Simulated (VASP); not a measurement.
## K: single point with PBE

The system is K.

```
CELL_PARAMETERS angstrom
-2.64246 2.64246 2.64246
2.64246 -2.64246 2.64246
2.64246 2.64246 -2.64246
ATOMIC_POSITIONS crystal
K 0.00000 0.00000 0.00000
```

```json
{
  "Program": "VASP 6.6.1",
  "Task": "single point",
  "Functional": "PBE",
  "Potentials or basis": "VASP PAW PBE potentials, release 64 (K_sv)",
  "Cutoff": "520 eV",
  "k mesh": "29 × 29 × 29",
  "Occupations": "fermi-dirac, width 0.0612256 eV",
  "Spin": "no spin polarisation",
  "Dipole correction": "no",
  "Further INCAR settings": "ALGO = Normal; EDIFF = 1e-06; NBANDS = 10"
}
```

The pressure is 0.0 GPa. The band gap on the k mesh is zero (an odd number of electrons rules out a gap without spin polarisation).

Levels at points of the mesh, in eV from the Fermi level:
| k point | band 1 | band 2 | band 3 | band 4 | band 5 | band 6 | band 7 | band 8 |
| --- | --- | --- | --- | --- | --- | --- | --- | --- |
| (0.00, 0.00, 0.00) | -32.14 | -15.59 | -15.59 | -15.59 | -2.16 | 4.28 | 4.28 | 4.28 |

Wall time 2.2 min on 1 thread of Intel(R) Xeon(R) 6975P-C (Granite Rapids), with other jobs on the host, peak memory 0.57 GiB.
